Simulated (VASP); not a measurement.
A run of VASP 6.6.1 is set up as follows.

POSCAR

```
ZnCu2SnS4
1.0
   -2.7337864632      2.7337864632      5.4648707552
    2.7337864632     -2.7337864632      5.4648707552
    2.7337864632      2.7337864632     -5.4648707552
Cu Zn Sn S
2 1 1 4
Direct
    0.0000000000      0.0000000000      0.0000000000
    0.7500000000      0.2500000000      0.5000000000
    0.2500000000      0.7500000000      0.5000000000
    0.5000000000      0.5000000000      0.0000000000
    0.1065752453      0.6286969754      0.9935355563
    0.3713030246      0.3648385809      0.4778782699
    0.6351614191      0.1130396890      0.0064644437
    0.8869603110      0.8934247547      0.5221217301
```

Contents of INCAR.step1:

```
SYSTEM = ZnCu2SnS4
PREC     = Accurate       ! precision mode
ENCUT    = 520            ! plane-wave cutoff, eV
ISMEAR   = 0              ! smearing method
SIGMA    = 0.01           ! smearing width, eV
LREAL    = .False.        ! projectors in reciprocal space
LASPH    = .True.         ! aspherical terms in the spheres
NELM     = 80             ! most SCF steps
NBANDS   = 46             ! bands
GGA      = PE             ! functional
ALGO     = Normal         ! electronic algorithm
EDIFF    = 1E-4           ! SCF threshold, eV
LWAVE    = .True.         ! write WAVECAR
LCHARG   = .False.        ! write CHGCAR
```

The input INCAR.step2:

```
SYSTEM = ZnCu2SnS4
PREC     = Accurate       ! precision mode
ENCUT    = 520            ! plane-wave cutoff, eV
EDIFF    = 1E-7           ! SCF threshold, eV
ISMEAR   = 0              ! smearing method
SIGMA    = 0.01           ! smearing width, eV
LREAL    = .False.        ! projectors in reciprocal space
LASPH    = .True.         ! aspherical terms in the spheres
NELM     = 80             ! most SCF steps
ALGO     = Normal         ! electronic algorithm
ISIF     = 2              ! what is computed and relaxed
LWAVE    = .False.        ! write WAVECAR
LCHARG   = .False.        ! write CHGCAR
METAGGA  = R2SCAN         ! meta-GGA
LMIXTAU  = .True.       
NBANDS   = 46             ! bands
ISTART   = 1
```

Contents of KPOINTS:

```
regular mesh
0
Gamma
  6 6 6
  0 0 0
```

Potentials or basis: VASP PAW PBE potentials, release 64 (Cu, Zn, Sn_d, S).

Command:

```sh
$ cat potpaw_PBE.64/Cu/POTCAR potpaw_PBE.64/Zn/POTCAR potpaw_PBE.64/Sn_d/POTCAR potpaw_PBE.64/S/POTCAR > POTCAR
$ cp INCAR.step1 INCAR
$ mpirun -np 1 vasp_std > vasp.out
$ cp INCAR.step2 INCAR
$ mpirun -np 1 vasp_std > vasp.out
```

Q: Estimate the band gap on the k mesh.

A: 0.38 eV.

Q: Predict the pressure.

A: -2.2 GPa.

Q: Estimate the largest force.

A: 0.092 eV/Å.

Forces in eV/Å, atoms in the order of the input:
```
Cu   0.000  0.000  0.000
Cu   0.000  0.000  0.000
Zn   0.000  0.000  0.000
Sn   0.000  0.000  0.000
S   -0.047  0.065  0.045
S    0.065  0.047 -0.045
S    0.047 -0.065  0.045
S   -0.065 -0.047 -0.045
```

Caveat: semilocal functionals underestimate gaps, and a narrow one can read as zero; the PAW data sets were made with another functional, which shifts forces and pressure a little; spin-orbit coupling is left out, which moves the levels of the heavy elements. A k mesh can miss the band edges.

Time and hardware: the r2SCAN single point behind this (8 atoms in its input) needed 37 min (wall time) on one MPI rank of Intel Xeon 8259CL. The host was shared with other jobs.
